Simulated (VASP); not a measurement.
A run of VASP 6.6.1:

Contents of INCAR:

```
SYSTEM = Li14Ta17O48
PREC = Accurate
ENCUT = 650
EDIFF = 1E-6
ISMEAR = 0
SIGMA = 0.02
LREAL = Auto
LASPH = .TRUE.
NELM = 120
ALGO = Normal
ISIF = 2
LWAVE = .FALSE.
LCHARG = .TRUE.
GGA = PE
LELF = .TRUE.
LVHAR = .TRUE.
NELECT = 514.0
NBANDS = 304
GGA_COMPAT = .FALSE.
```

Contents of KPOINTS:

```
regular mesh
0
G
  1 1 1
  0 0 0
```

The input POSCAR:

```
Li14Ta17O48
1.0
    5.1540000000      2.9756632874      9.1886666666
   -5.1540000000      2.9756632874      9.1886666666
    0.0000000000     -5.9513265748      9.1886666666
Ta Li O
17 14 48
Direct
    0.1445429979      0.1441677553      0.1471266915
    0.0051377441     -0.0061278749      0.0026040755
   -0.0073234062     -0.0114394326      0.5212147360
   -0.0137861992      0.5150405374     -0.0053739058
   -0.0024117065      0.5091018751      0.4928730252
    0.5197803225     -0.0041238296     -0.0139839252
    0.5000807252     -0.0043094572      0.5077772700
    0.5061953095      0.4991054763     -0.0054524581
    0.5008019314      0.5017249039      0.5048026286
    0.2612309129      0.2494451155      0.2561474136
    0.2441272656      0.2626185346      0.7361311497
    0.2631632944      0.7323136630      0.2437633387
    0.2590691171      0.7506079219      0.7474254423
    0.7347479928      0.2467336350      0.2612066113
    0.7470635243      0.2567274746      0.7535424191
    0.7492274582      0.7537874117      0.2523785495
    0.7498133307      0.7471142620      0.7482593042
    0.1273342816      0.1418888023      0.6485307433
    0.1338408201      0.5821025586      0.0836252929
    0.1534354538      0.6365276152      0.6350468346
    0.6491691498      0.1363717109      0.1372789898
    0.6375615890      0.1519224738      0.6384325736
    0.6321159765      0.6415430235      0.1525794822
    0.6436422144      0.6392923890      0.6379395168
    0.3935408881      0.3932271512      0.3950066831
    0.3925001904      0.8842642571      0.3879993921
    0.3899994343      0.8889701367      0.8922924547
    0.8896655663      0.3863879179      0.3942138742
    0.8878286732      0.3785764419      0.8836767974
    0.8924862455      0.8944536495      0.3841046889
    0.8970263896      0.8981975189      0.8965261459
    0.0627969640      0.1743035609      0.3549753657
    0.0617198631      0.1804590948      0.8587204835
    0.0561165920      0.6888253619      0.3676102119
    0.0637415397      0.6779014155      0.8767992562
    0.5539763558      0.1856065459      0.3639230114
    0.5648357440      0.1797400902      0.8587382847
    0.5614680373      0.6835867800      0.3577731593
    0.5596081314      0.6863359157      0.8634182471
    0.3525291583      0.0636556620      0.1780997694
    0.3687634946      0.0562297344      0.6867011409
    0.3716646750      0.5506041395      0.1870995379
    0.3574782137      0.5698517100      0.6759675442
    0.8621517959      0.0573238953      0.1820844554
    0.8647470763      0.0556227069      0.6893178392
    0.8649998270      0.5552371184      0.1856706944
    0.8644037146      0.5582942850      0.6828442626
    0.1673980831      0.3517828328      0.0741954899
    0.1848538324      0.3645305883      0.5538076275
    0.1871924616      0.8673707697      0.0565290927
    0.1853854070      0.8647232029      0.5560430262
    0.6878978995      0.3632477249      0.0570458434
    0.6841753057      0.3598780609      0.5593454218
    0.6884559239      0.8620364439      0.0557257633
    0.6886747438      0.8638837077      0.5554929887
    0.1129275203      0.4334032673      0.3045657879
    0.1094300751      0.4343658531      0.8096977235
    0.1145122275      0.9464126931      0.2937480098
    0.1126878664      0.9335365276      0.8055796400
    0.6154984049      0.4323369768      0.3075876031
    0.6205818474      0.4408183628      0.8047228762
    0.6101099133      0.9374236502      0.3062029597
    0.6119999105      0.9363359602      0.8042687873
    0.4374582655      0.3069181026      0.1173013146
    0.4318373485      0.3098138715      0.6117821399
    0.4312684510      0.8125631735      0.1119516955
    0.4425884424      0.8065174296      0.6085743137
    0.9464897173      0.2904381069      0.1140966988
    0.9326413165      0.3113450417      0.6085052619
    0.9343491919      0.8064683227      0.1090084304
    0.9388867607      0.8020002647      0.6156315845
    0.3043684412      0.1109703038      0.4419988085
    0.2926919778      0.1180567430      0.9459726026
    0.3096989765      0.6133202415      0.4316048478
    0.3156500663      0.6215090108      0.9288436436
    0.8112545268      0.1101057103      0.4324099509
    0.8084005149      0.1148434718      0.9323099929
    0.8072552374      0.6154847679      0.4349966631
    0.8016712235      0.6136669550      0.9389138349
```

Potentials or basis: VASP PAW PBE potentials, release 64 (Ta_pv, Li_sv, O).

The run is started by

```bash
$ cat potpaw_PBE.64/Ta_pv/POTCAR potpaw_PBE.64/Li_sv/POTCAR potpaw_PBE.64/O/POTCAR > POTCAR
$ mpirun -np 1 vasp_gam > vasp.out
```

Hardware: 1 thread of Intel Xeon 8259CL, with other jobs on the host.

**Question.** How long does it take, and how much memory?

**Answer.** Wall time 52 min on 1 thread of Intel Xeon 8259CL, with other jobs on the host, peak memory 1.6 GiB. Counts: scf iterations 18, k points 1.
